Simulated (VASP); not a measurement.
# CdTeH2 in VASP: a series of runs

CdTeH2 is run at these levels: PBE+D3(BJ); tasks: single point.

All numbers are computed with VASP 6.6.1; they aren't measurements. Logs are shortened: lines on timing, memory, paths and dates and some standing lists are left out, and cuts for length are marked.

## Step 1: The cell of the first run

The cell holds a slab with vacuum, 4 atoms: a = 4.680 Å, b = 4.680 Å, c = 18.530 Å, α = 90.00°, β = 90.00°, γ = 120.00°.

## Step 2: Single point, PBE+D3(BJ)

File INCAR:

```
ALGO     = Normal         # electronic algorithm
DIPOL    = 0.5 0.5 0.284
EDIFF    = 1E-6           # SCF threshold, eV
ENCUT    = 400            # plane-wave cutoff, eV
GGA      = PE             # functional
GGA_COMPAT= F            
IDIPOL   = 3            
ISIF     = 2              # what is computed and relaxed
ISMEAR   = 0              # smearing method
IVDW     = 12             # dispersion correction
LASPH    = T              # aspherical terms in the spheres
LCHARG   = T              # write CHGCAR
LDIPOL   = T            
LELF     = T              # ELF
LREAL    = F              # projectors in reciprocal space
LVACPOTAV= T            
LVHAR    = T            
LWAVE    = F              # write WAVECAR
NBANDS   = 18             # bands
NELM     = 120            # most SCF steps
NELMDL   = -8           
PREC     = Accurate       # precision mode
SIGMA    = 0.05           # smearing width, eV
```

File KPOINTS:

```
k-points
0
Gamma
  6 6 1
```

File POSCAR:

```
CdTeH2
1.0
    4.6795477151      0.0000000000      0.0000000000
   -2.3397738575      4.0526071995      0.0000000000
    0.0000000000      0.0000000000     18.5299487853
Cd Te H
1 1 2
Direct
    0.3333333333      0.6666666667      0.2444663414
    0.6666666667      0.3333333333      0.2158667596
   -0.0922245808      0.0922245808      0.3378287149
    0.0922245808     -0.0922245808      0.3378287149
```

Potentials or basis: VASP PAW PBE potentials, release 64 (Cd, Te, H).

Run with:

```bash
cat potpaw_PBE.64/Cd/POTCAR potpaw_PBE.64/Te/POTCAR potpaw_PBE.64/H/POTCAR > POTCAR
mpirun -np 1 vasp_std > vasp.out
```

OUTCAR:

```text
EDIFF = 1E-6
   ENCUT = 400
   GGA = PE
   ISIF = 2
   ISMEAR = 0
   IVDW = 12
   LASPH = T
   LREAL = F
   NELM = 120
   NELMDL = -8
   PREC = Accurate
 IVDW          = 12

 ion  position               nearest neighbor table
   1  0.333  0.667  0.244-   2 2.75   2 2.75   2 2.75
   2  0.667  0.333  0.216-   1 2.75   1 2.75   1 2.75
   3  0.908  0.092  0.338-
   4  0.092  0.908  0.338-

  LATTYP: Found a hexagonal cell.
 ALAT       =     4.6795477151
 C/A-ratio  =     3.9597734468

  Lattice vectors:

 A1 = (   4.6795477151,   0.0000000000,   0.0000000000)
 A2 = (  -2.3397738575,   4.0526071995,   0.0000000000)
 A3 = (   0.0000000000,   0.0000000000,  18.5299487853)

Analysis of symmetry for initial positions (statically):
=====================================================================
 Subroutine PRICEL returns:
 Original cell was already a primitive cell.

 Routine SETGRP: Setting up the symmetry group for a
 hexagonal supercell.

 Subroutine GETGRP returns: Found  2 space group operations
 (whereof  2 operations were pure point group operations)
 out of a pool of 24 trial point group operations.

The static configuration has the point symmetry C_1h.

Analysis of symmetry for dynamics (positions and initial velocities):
=====================================================================
 Subroutine PRICEL returns:
 Original cell was already a primitive cell.

 Routine SETGRP: Setting up the symmetry group for a
 hexagonal supercell.

 Subroutine GETGRP returns: Found  2 space group operations
 (whereof  2 operations were pure point group operations)
 out of a pool of 24 trial point group operations.

The dynamic configuration has the point symmetry C_1h.

 Subroutine INISYM returns: Found  2 space group operations
 (whereof  2 operations are pure point group operations),
 and found     1 'primitive' translations

----------------------------------------------------------------------------------------

                                     Primitive cell

  volume of cell :     351.4088

  direct lattice vectors                    reciprocal lattice vectors
     4.679547715  0.000000000  0.000000000     0.213695866  0.123377366  0.000000000
    -2.339773857  4.052607199  0.000000000     0.000000000  0.246754731  0.000000000
     0.000000000  0.000000000 18.529948785     0.000000000  0.000000000  0.053966690

  length of vectors
[... 77 lines left out ...]
   NSW    =      0    number of steps for IOM
   IBRION =     -1    ionic relax: 0-MD 1-quasi-New 2-CG
   NFREE  =      0    steps in history (QN), initial steepest desc. (CG)
   ISIF   =      2    stress and relaxation
   ISYM   =      2    0-nonsym 1-usesym 2-fastsym
   POTIM  = 0.5000    time-step for ionic-motion
   TEBEG  =    0.0;   TEEND  =   0.0 temperature during run
   PSTRESS=    0.0 pullay stress
   NELECT =      20.0000    total number of electrons
   NUPDOWN=      -1.0000    fix difference up-down
   EMIN   =  10.00;   EMAX   =-10.00  energy-range for DOS
   EFERMI =   0.00;   METHOD = LEGACY
   ISMEAR =     0;   SIGMA  =   0.05  broadening in eV -4-tet -1-fermi 0-gaus
   EFERMI_NEDOS =   21; number of points for ismear=-14 and -15
   IALGO  =     38    algorithm
   IMIX   =      4    mixing-type and parameters
     AMIX     =   0.40;   BMIX     =  1.00
     AMIX_MAG =   1.60;   BMIX_MAG =  1.00
  volume/ion in A,a.u.               =      87.85       592.86
  Fermi-wavevector in a.u.,A,eV,Ry     =   0.629720  1.189998  5.395348  0.396547
  Thomas-Fermi vector in A             =   1.692106
   LORBIT       =      0    0 simple, 1 ext, 2 COOP (PROOUT), +10 PAW based schemes
   GGA     = PE    functional components
   LHFCALC =     F    Hartree Fock is set to
   AEXX    =    0.0000 exact exchange contribution
   IVDW    =    12    specifies the selected vdW correction
   LEPSILON=     F    determine dielectric tensor
   LRPA    =     F    only Hartree local field effects (RPA)
 non-spin polarized calculation
 Gauss-broadening in eV      SIGMA  =   0.05
  energy-cutoff  :      400.00
  volume of cell :      351.41
 maximum number of plane-waves:      6399
 NGX is ok and might be reduce to    32
   NGX = 15   NGY = 15   NGZ = 61

 number of electron      20.0000010 magnetization

 dipolmoment           0.000000      0.000000      0.021354 electrons x Angstroem

 Free energy of the ion-electron system (eV)
  ---------------------------------------------------
  ext. energy  EPLUGINS =         0.00000000
  ---------------------------------------------------
  free energy    TOTEN  =        -8.37512368 eV

  energy without entropy =       -8.37512368  energy(sigma->0) =       -8.37512368

 E-fermi :  -3.9994     XC(G=0):  -2.6041

 val. band max:       -4.2127975990   @ k =   0.0000   0.0000   0.0000
 cond. band min:      -2.6851351931   @ k =   0.0000   0.0000   0.0000
 fundamental gap:      1.5276624060
 Fermi energy:        -3.9994305740

 k-point     1 :       0.0000    0.0000    0.0000
  band No.  band energies     occupation
      1     -14.6399      2.00000
      2     -12.2309      2.00000
      3     -12.2179      2.00000
      4     -11.9496      2.00000
      5     -11.9454      2.00000
      6     -11.7802      2.00000
[... 250 lines left out ...]
      5     -11.9624      2.00000
      6     -11.4401      2.00000
[... 10 lines left out ...]
     17       3.4970      0.00000
     18       3.9064      0.00000

------------------------ aborting loop because EDIFF is reached ----------------------------------------

 Edisp (eV)   -0.47021

 E8    (eV) :    -0.1998

  FORCE on cell =-STRESS in cart. coord.  units (eV):
  Direction    XX          YY          ZZ          XY          YZ          ZX
  --------------------------------------------------------------------------------------
  -------------------------------------------------------------------------------------
  Total      -4.10933    -1.23015    -0.51784     2.49344     0.16517    -0.28608
  in kB     -18.73567    -5.60864    -2.36099    11.36834     0.75304    -1.30431
  external pressure =       -8.90 kB  Pullay stress =        0.00 kB

 VOLUME and BASIS-vectors are now :
 -----------------------------------------------------------------------------
  energy-cutoff  :      400.00
  volume of cell :      351.41
      direct lattice vectors                 reciprocal lattice vectors
     4.679547715  0.000000000  0.000000000     0.213695866  0.123377366  0.000000000
    -2.339773857  4.052607199  0.000000000     0.000000000  0.246754731  0.000000000
     0.000000000  0.000000000 18.529948785     0.000000000  0.000000000  0.053966690

 POSITION                                       TOTAL-FORCE (eV/Angst)
 -----------------------------------------------------------------------------------
     -0.00000      2.70174      4.52995        -0.050073      0.028910      0.234342
      2.33977      1.35087      4.00000         0.164785     -0.095138     -0.046653
      4.03219      0.37375      6.25995         2.731013     -1.576751     -0.137624
     -1.69242      3.67886      6.25995        -2.845724      1.642980     -0.050065
 -----------------------------------------------------------------------------------
    total drift:                               -0.000022      0.000013     -0.000795

  FREE ENERGIE OF THE ION-ELECTRON SYSTEM (eV)
  ---------------------------------------------------
  free  energy   TOTEN  =        -8.8453300089 eV

  energy  without entropy=       -8.8453300089  energy(sigma->0) =       -8.84533001

 vacuum level on the upper side and lower side of the slab         1.715         1.512
```

stdout:

```text
POSCAR found type information on POSCAR CdTeH
 POSCAR found :  3 types and       4 ions
 scaLAPACK will be used
 LDA part: xc-table for (Slater+PW92), standard interpolation
 POSCAR, INCAR and KPOINTS ok, starting setup
 FFT: planning ... GRIDC
 FFT: planning ... GRID_SOFT
 FFT: planning ... GRID
 WAVECAR not read
 entering main loop
 -----------------------------------------------------------------------------
|                                                                             |
|           W    W    AA    RRRRR   N    N  II  N    N   GGGG   !!!           |
|           W    W   A  A   R    R  NN   N  II  NN   N  G    G  !!!           |
|           W    W  A    A  R    R  N N  N  II  N N  N  G       !!!           |
|           W WW W  AAAAAA  RRRRR   N  N N  II  N  N N  G  GGG   !            |
|           WW  WW  A    A  R   R   N   NN  II  N   NN  G    G                |
|           W    W  A    A  R    R  N    N  II  N    N   GGGG   !!!           |
|                                                                             |
|     Did not find any points to average over, which means that no vacuum     |
|     field-free region was found. Please increase the size of  your cell     |
|     in the dimension of the dipole correction to obtain accurate            |
|     workfunction values.                                                    |
|                                                                             |
 -----------------------------------------------------------------------------
```

Run time: 2.4 min. Hardware: 1 thread of AMD EPYC (Zen 3), shared host; peak memory 0.35 GiB.

What came out:

* Free energy: -8.8453 eV
* Largest force: 3.286 eV/Å
* Band gap on the k mesh: 1.53 eV
* Dispersion energy per atom: -0.118 eV

Forces on the atoms (eV/Å):
```
Cd  -0.050  0.029  0.234
Te   0.165 -0.095 -0.047
H    2.731 -1.577 -0.138
H   -2.846  1.643 -0.050
```

Caveat: spin-orbit coupling is left out, which moves the levels of the heavy elements.

## Step 3: Single point, PBE+D3(BJ)

File INCAR:

```
  PREC = Accurate
  ENCUT = 400
  EDIFF = 1E-6
  ISMEAR = 0
  SIGMA = 0.05
  LREAL = F
  LASPH = T
  NELM = 120
  ALGO = Normal
  ISIF = 2
  LWAVE = F
  LCHARG = F
  LDIPOL = T
  IDIPOL = 3
  DIPOL = 0.5 0.5 0.249
  GGA = PE
  IVDW = 12
  NBANDS = 18
  GGA_COMPAT = F
  NELMDL = -8
```

File KPOINTS:

```
regular mesh
0
Gamma
  6 6 1
```

Edit POSCAR of step 2 so:

```diff
@@ -10,3 +10,3 @@
     0.6666666667      0.3333333333      0.2158667596
-   -0.0922245808      0.0922245808      0.3378287149
-    0.0922245808     -0.0922245808      0.3378287149
+   -0.0462665121      0.0462665121      0.2687513518
+    0.0462665121     -0.0462665121      0.2687513518
```

Potentials or basis: VASP PAW PBE potentials, release 64 (Cd, Te, H).

Run with:

```bash
cat potpaw_PBE.64/Cd/POTCAR potpaw_PBE.64/Te/POTCAR potpaw_PBE.64/H/POTCAR > POTCAR
mpirun -np 1 vasp_std > vasp.out
```

Run time: 74 s. Hardware: 1 thread of Intel Xeon 8481C, shared host; peak memory 0.39 GiB.

Results (log left out):

| Property | Result |
| --- | --- |
| Free energy | -10.7108 eV |
| Largest force | 0.362 eV/Å |
| Band gap on the k mesh | 1.91 eV |
| Dispersion energy per atom | -0.111 eV |

Forces in eV/Å, atoms in the order of the input:
```
Cd   0.100 -0.058 -0.321
Te  -0.003  0.001 -0.260
H   -0.189  0.109  0.289
H    0.091 -0.052  0.293
```

Levels at points of the mesh, in eV from the valence-band top:
```
           k point  band 7  band 8  band 9  band 10  band 11  band 12  band 13  band 14
(0.00, 0.00, 0.00)   -5.46   -0.61   -0.02     0.00     1.91     3.78     3.95     4.84
(0.50, 0.00, 0.00)   -6.04   -2.61   -1.40    -0.20     2.53     5.01     6.16     6.79
(0.50, 0.50, 0.00)   -6.00   -2.77   -1.20    -0.28     2.50     5.02     6.16     6.80
```

Caveat: spin-orbit coupling is left out, which moves the levels of the heavy elements.

## Step 4: Single point, PBE+D3(BJ)

File INCAR:

```
SYSTEM = CdTeH2
ALGO = Normal
DIPOL = 0.5 0.5 0.293
EDIFF = 1E-6
ENCUT = 400
GGA = PE
GGA_COMPAT = .FALSE.
IDIPOL = 3
ISIF = 2
ISMEAR = 0
IVDW = 12
LASPH = .TRUE.
LCHARG = .FALSE.
LDIPOL = .TRUE.
LREAL = .FALSE.
LWAVE = .FALSE.
NBANDS = 18
NELM = 120
NELMDL = -8
PREC = Accurate
SIGMA = 0.05
```

File KPOINTS:

```
k-points
0
G
  6 6 1
  0 0 0
```

Edit POSCAR of step 3 so:

```diff
@@ -10,3 +10,3 @@
     0.6666666667      0.3333333333      0.2158667596
-   -0.0462665121      0.0462665121      0.2687513518
-    0.0462665121     -0.0462665121      0.2687513518
+   -0.0462665121      0.0462665121      0.3550980557
+    0.0462665121     -0.0462665121      0.3550980557
```

Run with:

```bash
cat potpaw_PBE.64/Cd/POTCAR potpaw_PBE.64/Te/POTCAR potpaw_PBE.64/H/POTCAR > POTCAR
mpirun -np 1 vasp_std > vasp.out
```

Wall time 78 s (1 thread of Intel Xeon 8481C, shared host); peak memory 0.39 GiB.

The run converged. Its results:

* Free energy: -11.3945 eV
* Largest force: 0.129 eV/Å
* Band gap on the k mesh: 1.34 eV
* Dispersion energy per atom: -0.099 eV

Forces on the atoms (eV/Å):
```
Cd   0.014 -0.008 -0.074
Te   0.022 -0.013 -0.054
H   -0.099  0.057  0.060
H    0.063 -0.036  0.068
```

Levels at points of the mesh, in eV from the valence-band top:
```csv
k point,band 7,band 8,band 9,band 10,band 11,band 12,band 13,band 14
"(0.00, 0.00, 0.00)",-5.60,-1.02,0.00,0.00,1.34,4.56,5.08,5.28
"(0.50, 0.00, 0.00)",-5.51,-3.59,-1.11,-0.37,2.42,3.79,5.66,6.66
"(0.50, 0.50, 0.00)",-5.48,-3.60,-1.10,-0.41,2.34,3.70,5.43,6.78
```

Caveat: spin-orbit coupling is left out, which moves the levels of the heavy elements.

## Step 5: Summary

| cell | gap on the mesh (eV) | largest force (eV/Å) |
| --- | --- | --- |
| as given, atomic positions A | 1.53 | 3.29 |
| as given, atomic positions B | 1.91 | 0.36 |
| as given, atomic positions C | 1.34 | 0.13 |

Alike in all rows: task single point; level PBE+D3(BJ); potentials or basis VASP PAW PBE potentials, release 64 (Cd, Te, H); no spin polarisation; k mesh 6 × 6 × 1; cutoff (eV) 400; smearing gaussian 0.05 eV.

Caveats: spin-orbit coupling is left out, which moves the levels of the heavy elements.

Total energies depend on the potentials used, so only differences within one code and one set of settings carry meaning.
